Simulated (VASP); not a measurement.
# C (P-31m) in VASP: relaxation of cell and atoms with PBE

Aim: the relaxation of cell and atoms of C with PBE.

All numbers are computed with VASP 6.6.1; they aren't measurements. Logs are shortened: lines on timing, memory, paths and dates and some standing lists are left out, and cuts for length are marked.

### 1 The cell of the first run

Symmetry: P-31m, No. 162, trigonal system. Conventional cell: a = 5.852 Å, b = 5.852 Å, c = 2.216 Å, α = 90.00°, β = 90.00°, γ = 120.00°. Within 1.9 Å of C (site symmetry 1) lie 5 C at 1.35 to 1.83 Å.

The cell was generated, and may not be a known phase.

### 2 Relaxation of cell and atoms, PBE

Contents of INCAR:

```
ALGO = Normal
EDIFF = 1E-7
EDIFFG = -0.04
ENCUT = 1300
GGA = PE
GGA_COMPAT = F
IBRION = 2
ISIF = 3
ISMEAR = 0
LASPH = T
LCHARG = F
LREAL = F
LWAVE = F
NELM = 120
NELMIN = 4
NSW = 90
PREC = Accurate
SIGMA = 0.1
```

Contents of KPOINTS:

```
k-points
0
Gamma
  3 3 8
```

Contents of POSCAR:

```
C
1.0
    5.8515511100      0.0000000000      0.0000000000
   -2.9257755500      5.0675919100      0.0000000000
    0.0000000000      0.0000000000      2.2163287200
C
12
Direct
    0.8502730400      0.5388260200      0.7830020200
    0.6885529800      0.5388260200      0.2169979800
    0.3114470200      0.8502730400      0.2169979800
    0.6885529800      0.1497269600      0.7830020200
    0.1497269600      0.6885529800      0.7830020200
    0.5388260200      0.6885529800      0.2169979800
    0.4611739800      0.1497269600      0.2169979800
    0.3114470200      0.4611739800      0.7830020200
    0.1497269600      0.4611739800      0.2169979800
    0.5388260200      0.8502730400      0.7830020200
    0.8502730400      0.3114470200      0.2169979800
    0.4611739800      0.3114470200      0.7830020200
```

Potentials or basis: VASP PAW PBE potentials, release 64 (C_h).

The run is started by

```
cat potpaw_PBE.64/C_h/POTCAR > POTCAR
mpirun -np 1 vasp_std > vasp.out
```

OUTCAR:

```text
EDIFF = 1E-7
   EDIFFG = -0.04
   ENCUT = 1300
   GGA = PE
   IBRION = 2
   ISIF = 3
   ISMEAR = 0
   LASPH = T
   LREAL = F
   NELM = 120
   NELMIN = 4
   NSW = 90
   PREC = Accurate

 ion  position               nearest neighbor table
   1  0.850  0.539  0.783-   2 1.35   5 1.52
   2  0.689  0.539  0.217-   1 1.35   6 1.52
   3  0.311  0.850  0.217-   5 1.35   7 1.52
   4  0.689  0.150  0.783-  11 1.35  10 1.52
   5  0.150  0.689  0.783-   3 1.35   1 1.52
   6  0.539  0.689  0.217-  10 1.35   2 1.52
   7  0.461  0.150  0.217-  12 1.35   3 1.52
   8  0.311  0.461  0.783-   9 1.35  12 1.52
   9  0.150  0.461  0.217-   8 1.35  11 1.52
  10  0.539  0.850  0.783-   6 1.35   4 1.52
  11  0.850  0.311  0.217-   4 1.35   9 1.52
  12  0.461  0.311  0.783-   7 1.35   8 1.52

  LATTYP: Found a hexagonal cell.
 ALAT       =     5.8515511100
 C/A-ratio  =     0.3787591834

  Lattice vectors:

 A1 = (   5.8515511100,   0.0000000000,   0.0000000000)
 A2 = (  -2.9257755500,   5.0675919100,   0.0000000000)
 A3 = (   0.0000000000,   0.0000000000,   2.2163287200)

Analysis of symmetry for initial positions (statically):
=====================================================================
 Subroutine PRICEL returns:
 Original cell was already a primitive cell.

 Routine SETGRP: Setting up the symmetry group for a
 hexagonal supercell.

 Subroutine GETGRP returns: Found 12 space group operations
 (whereof 12 operations were pure point group operations)
 out of a pool of 24 trial point group operations.

The static configuration has the point symmetry D_3d.

Analysis of symmetry for dynamics (positions and initial velocities):
=====================================================================
 Subroutine PRICEL returns:
 Original cell was already a primitive cell.

 Routine SETGRP: Setting up the symmetry group for a
 hexagonal supercell.

 Subroutine GETGRP returns: Found 12 space group operations
 (whereof 12 operations were pure point group operations)
 out of a pool of 24 trial point group operations.

The dynamic configuration has the point symmetry D_3d.

 Subroutine INISYM returns: Found 12 space group operations
 (whereof 12 operations are pure point group operations),
 and found     1 'primitive' translations

----------------------------------------------------------------------------------------

                                     Primitive cell

  volume of cell :      65.7214

  direct lattice vectors                    reciprocal lattice vectors
     5.851551110  0.000000000  0.000000000     0.170894859  0.098666193  0.000000000
    -2.925775550  5.067591910  0.000000000     0.000000000  0.197332385  0.000000000
     0.000000000  0.000000000  2.216328720     0.000000000  0.000000000  0.451196608

  length of vectors
     5.851551110  5.851551105  2.216328720     0.197332385  0.197332385  0.451196608

  position of ions in fractional coordinates (direct lattice)
     0.850273040  0.538826020  0.783002020
     0.688552980  0.538826020  0.216997980
     0.311447020  0.850273040  0.216997980
     0.688552980  0.149726960  0.783002020
     0.149726960  0.688552980  0.783002020
     0.538826020  0.688552980  0.216997980
     0.461173980  0.149726960  0.216997980
     0.311447020  0.461173980  0.783002020
     0.149726960  0.461173980  0.216997980
     0.538826020  0.850273040  0.783002020
     0.850273040  0.311447020  0.216997980
     0.461173980  0.311447020  0.783002020

  ion indices of the primitive-cell ions
   primitive index   ion index
                 1           1
                 2           2
                 3           3
                 4           4
                 5           5
                 6           6
                 7           7
                 8           8
                 9           9
                10          10
                11          11
                12          12

----------------------------------------------------------------------------------------

 KPOINTS: k-points

Automatic generation of k-mesh.
 Grid dimensions read from file:
 generate k-points for:    3    3    8

 Generating k-lattice:

  Cartesian coordinates                     Fractional coordinates (reciprocal lattice)
     0.056964953  0.032888731  0.000000000     0.333333333  0.000000000  0.000000000
     0.000000000  0.065777462  0.000000000     0.000000000  0.333333333  0.000000000
     0.000000000  0.000000000  0.056399576     0.000000000  0.000000000  0.125000000

  Length of vectors
     0.065777462  0.065777462  0.056399576

  Shift w.r.t. Gamma in fractional coordinates (k-lattice)
     0.000000000  0.000000000  0.000000000

 Subroutine IBZKPT returns following result:
 ===========================================

 Found     18 irreducible k-points:

 Following reciprocal coordinates:
            Coordinates               Weight
  0.000000  0.000000  0.000000      1.000000
  0.333333  0.000000  0.000000      6.000000
  0.333333  0.333333  0.000000      2.000000
  0.000000  0.000000  0.125000      2.000000
  0.333333  0.000000  0.125000     12.000000
  0.333333  0.333333  0.125000      2.000000
[... 10 lines left out ...]
  0.333333  0.000000  0.500000      6.000000
  0.333333  0.333333  0.500000      2.000000
   k-points           NKPTS =     18   k-points in BZ     NKDIM =     18   number of bands    NBANDS=     31
   number of dos      NEDOS =    301   number of ions     NIONS =     12
   total plane-waves  NPLWV = 137200
   dimension x,y,z NGX =    70 NGY =   70 NGZ =   28
   dimension x,y,z NGXF=   140 NGYF=  140 NGZF=   56
   ions per type =              12
   NGX,Y,Z   is equivalent  to a cutoff of  19.89, 19.89, 21.00 a.u.
   NGXF,Y,Z  is equivalent  to a cutoff of  39.77, 39.77, 42.01 a.u.
 SYSTEM =  unknown system
   PREC   = accura    normal or accurate (medium, high low for compatibility)
   ISTART =      0    job   : 0-new  1-cont  2-samecut
   ICHARG =      2    charge: 1-file 2-atom 10-const
   ISPIN  =      1    spin polarized calculation?
   LNONCOLLINEAR =      F non collinear calculations
   LSORBIT =      F    spin-orbit coupling
   LASPH  =      T    aspherical Exc in radial PAW
   ENCUT  = 1300.0 eV  95.55 Ry    9.77 a.u.  17.20 17.20  6.52*2*pi/ulx,y,z
   NELM   =    120;   NELMIN=  4; NELMDL= -5     # of ELM steps
   EDIFF  = 0.1E-06   stopping-criterion for ELM
   LREAL  =      F    real-space projection
   EDIFFG = -.4E-01   stopping-criterion for IOM
   NSW    =     90    number of steps for IOM
   IBRION =      2    ionic relax: 0-MD 1-quasi-New 2-CG
   NFREE  =      1    steps in history (QN), initial steepest desc. (CG)
   ISIF   =      3    stress and relaxation
   ISYM   =      2    0-nonsym 1-usesym 2-fastsym
   POTIM  = 0.5000    time-step for ionic-motion
   TEBEG  =    0.0;   TEEND  =   0.0 temperature during run
   PSTRESS=    0.0 pullay stress
   NELECT =      48.0000    total number of electrons
   NUPDOWN=      -1.0000    fix difference up-down
   EMIN   =  10.00;   EMAX   =-10.00  energy-range for DOS
   EFERMI =   0.00;   METHOD = LEGACY
   ISMEAR =     0;   SIGMA  =   0.10  broadening in eV -4-tet -1-fermi 0-gaus
   EFERMI_NEDOS =   21; number of points for ismear=-14 and -15
   IALGO  =     38    algorithm
   IMIX   =      4    mixing-type and parameters
     AMIX     =   0.40;   BMIX     =  1.00
     AMIX_MAG =   1.60;   BMIX_MAG =  1.00
  volume/ion in A,a.u.               =       5.48        36.96
  Fermi-wavevector in a.u.,A,eV,Ry     =   1.474301  2.786026 29.573146  2.173565
  Thomas-Fermi vector in A             =   2.589089
   LORBIT       =      0    0 simple, 1 ext, 2 COOP (PROOUT), +10 PAW based schemes
   GGA     = PE    functional components
   LHFCALC =     F    Hartree Fock is set to
   AEXX    =    0.0000 exact exchange contribution
   IVDW    =     0    specifies the selected vdW correction
   LEPSILON=     F    determine dielectric tensor
   LRPA    =     F    only Hartree local field effects (RPA)
 conjugate gradient relaxation of ions
 non-spin polarized calculation
 Gauss-broadening in eV      SIGMA  =   0.10
  energy-cutoff  :     1300.00
  volume of cell :       65.72
 maximum number of plane-waves:      7023
 NGX is ok and might be reduce to    70

--------------------------------------- Ionic step        1  -------------------------------------------

 number of electron      48.0000000 magnetization

 Free energy of the ion-electron system (eV)
  ---------------------------------------------------
  ext. energy  EPLUGINS =         0.00000000
  ---------------------------------------------------
  free energy    TOTEN  =       -75.56374776 eV

  energy without entropy =      -75.55601724  energy(sigma->0) =      -75.55988250

 E-fermi :  12.3205     XC(G=0): -13.0278

 val. band max:       12.3055650623   @ k =   0.0000   0.0000   0.1250
 cond. band min:      12.4358551069   @ k =  -0.3333  -0.3333   0.3750
 fundamental gap:      0.1302900446
 Fermi energy:        12.3204844482

 k-point     1 :       0.0000    0.0000    0.0000
  band No.  band energies     occupation
      1     -13.5205      2.00000
      2     -10.9938      2.00000
      3      -8.8493      2.00000
      4      -8.8493      2.00000
      5      -6.1092      2.00000
      6      -6.1092      2.00000
[... 732 lines left out ...]
  FREE ENERGIE OF THE ION-ELECTRON SYSTEM (eV)
  ---------------------------------------------------
  free  energy   TOTEN  =       -91.0040330778 eV

  energy  without entropy=      -91.0031917192  energy(sigma->0) =      -91.00361240

 E-fermi :   5.3304     XC(G=0): -10.0109

 val. band max:        5.1721925282   @ k =   0.3333   0.3333   0.2500
 cond. band min:       5.4859750013   @ k =   0.0000   0.0000   0.3750
 fundamental gap:      0.3137824731
 Fermi energy:         5.3304125492

 k-point     1 :       0.0000    0.0000    0.0000
  band No.  band energies     occupation
      1     -15.1353      2.00000
      2     -14.1130      2.00000
      3     -14.1130      2.00000
      4     -11.8978      2.00000
      5     -11.8978      2.00000
      6      -9.4612      2.00000
[... 601 lines left out ...]
     30       7.8170      0.00000
     31      12.7556      0.00000

[... ionic steps 4 to 44 ...]

--------------------------------------- Ionic step       45  -------------------------------------------

 number of electron      48.0000001 magnetization

------------------------ aborting loop because EDIFF is reached ----------------------------------------

  FORCE on cell =-STRESS in cart. coord.  units (eV):
  Direction    XX          YY          ZZ          XY          YZ          ZX
  --------------------------------------------------------------------------------------
  -------------------------------------------------------------------------------------
  Total        0.0622681      0.0622681      0.0669399      0.0000000     -0.0000000     -0.0000000
  in kB        0.8477243      0.8477243      0.9113278      0.0000000     -0.0000000     -0.0000000
  external PRESSURE =       0.8689254 kB  Pullay stress =       0.0000000 kB
[... 77 lines left out ...]
  energy  without entropy=     -105.0798445179  energy(sigma->0) =     -105.07987785

--------------------------------------- Ionic step       47  -------------------------------------------

 number of electron      48.0000001 magnetization

 Free energy of the ion-electron system (eV)
  ---------------------------------------------------
  ext. energy  EPLUGINS =         0.00000000
  ---------------------------------------------------
  free energy    TOTEN  =      -105.08028355 eV

  energy without entropy =     -105.08022793  energy(sigma->0) =     -105.08025574

 E-fermi :   4.9353     XC(G=0):  -9.7250

 val. band max:        4.7178321065   @ k =   0.3333   0.3333   0.2500
 cond. band min:       5.1531729778   @ k =   0.3333   0.3333   0.2500
 fundamental gap:      0.4353408713
 Fermi energy:         4.9352690544

 k-point     1 :       0.0000    0.0000    0.0000
  band No.  band energies     occupation
      1     -15.5175      2.00000
      2     -14.5244      2.00000
      3     -14.5244      2.00000
      4     -12.2857      2.00000
      5     -12.2857      2.00000
      6      -9.8310      2.00000
[... 640 lines left out ...]
  FREE ENERGIE OF THE ION-ELECTRON SYSTEM (eV)
  ---------------------------------------------------
  free  energy   TOTEN  =      -105.0802835489 eV

  energy  without entropy=     -105.0802279267  energy(sigma->0) =     -105.08025574

 reached required accuracy - stopping structural energy minimisation
```

Run time: 50 min. Hardware: 1 thread of Intel Xeon Platinum 8488C (Sapphire Rapids), shared host; peak memory 0.45 GiB.

What came out:

- Free energy: -105.0803 eV
- Relaxed volume: 9.83 Å³/atom
- Relaxed cell: a = 7.437 Å, b = 7.437 Å, c = 2.461 Å, α = 90.00°, β = 90.00°, γ = 120.00°
- Space group after relaxing (to 0.1 Å): P6_3/mcm (No. 193)
- Energy gained by relaxing: 2459.7 meV/atom
- Ionic steps: 47
- Pressure after relaxing: 0.1 GPa
- Largest force after relaxing: 0.035 eV/Å
- Band gap on the k mesh: 0.44 eV

Forces in eV/Å, atoms in the order of the input:
```
C    0.034  0.008 -0.004
C   -0.034  0.008  0.004
C    0.010  0.033  0.004
C   -0.010 -0.033 -0.004
C   -0.024 -0.025 -0.004
C    0.024 -0.025  0.004
C    0.010 -0.033  0.004
C    0.034 -0.008 -0.004
C   -0.034 -0.008  0.004
C   -0.010  0.033 -0.004
C    0.024  0.025  0.004
C   -0.024  0.025 -0.004
```

Step by step:
| step | energy change (eV) | largest force (eV/Å) | pressure (GPa) | volume (Å³) |
| --- | --- | --- | --- | --- |
| 1 | 0.0000 | 7.4004 | 135.32 | 65.72 |
| 3 | -15.4403 | 5.6905 | -32.05 | 92.91 |
| 5 | -23.6446 | 4.1938 | -24.98 | 94.53 |
| 7 | -27.2309 | 3.3669 | 12.16 | 87.69 |
| 9 | -28.2218 | 0.8870 | 9.70 | 88.84 |
| 11 | -28.5796 | 0.9827 | 1.69 | 92.96 |
| 13 | -28.8386 | 0.7858 | -1.20 | 96.64 |
| 15 | -29.1258 | 0.6406 | -0.46 | 100.04 |
| 17 | -29.3281 | 0.3722 | 3.10 | 103.99 |
| 19 | -29.3805 | 0.4246 | 1.82 | 105.95 |
| 21 | -29.4273 | 0.4075 | 0.08 | 108.73 |
| 23 | -29.4594 | 0.2137 | -0.82 | 110.88 |
| 25 | -29.4757 | 0.1949 | 0.76 | 111.39 |
| 27 | -29.4858 | 0.0925 | 1.21 | 112.13 |
| 29 | -29.4921 | 0.1048 | 0.12 | 113.15 |
| 31 | -29.4979 | 0.0985 | -0.54 | 114.11 |
| 33 | -29.5026 | 0.0987 | 0.05 | 114.67 |
| 35 | -29.5063 | 0.0651 | 0.67 | 115.06 |
| 37 | -29.5104 | 0.0712 | 0.45 | 115.90 |
| 39 | -29.5129 | 0.0755 | -0.03 | 116.79 |
| 41 | -29.5146 | 0.0629 | -0.03 | 117.21 |
| 43 | -29.5155 | 0.0675 | 0.02 | 117.59 |
| 45 | -29.5161 | 0.0403 | 0.09 | 117.69 |
| 47 | -29.5165 | 0.0350 | 0.13 | 117.91 |

Final structure:
```
C
1.0
     7.43730    0.00000    0.00000
    -3.71865    6.44089    0.00000
     0.00000    0.00000    2.46144
C
12
Direct
  0.88781 0.67791 0.75002
  0.79010 0.67791 0.24998
  0.20990 0.88781 0.24998
  0.79010 0.11219 0.75002
  0.11219 0.79010 0.75002
  0.67791 0.79010 0.24998
  0.32209 0.11219 0.24998
  0.20990 0.32209 0.75002
  0.11219 0.32209 0.24998
  0.67791 0.88781 0.75002
  0.88781 0.20990 0.24998
  0.32209 0.20990 0.75002
```

Levels at points of the mesh, in eV from the valence-band top:
```
           k point  band 21  band 22  band 23  band 24  band 25  band 26  band 27  band 28
(0.00, 0.00, 0.00)    -4.06    -3.49    -3.18    -2.03     2.22     3.73     3.73     3.88
(0.00, 0.00, 0.50)    -2.38    -2.38    -2.38    -2.38     1.17     1.17     1.17     1.17
```

Caveat: the volume moved by over 15 % at a fixed basis, so the end points are rough.
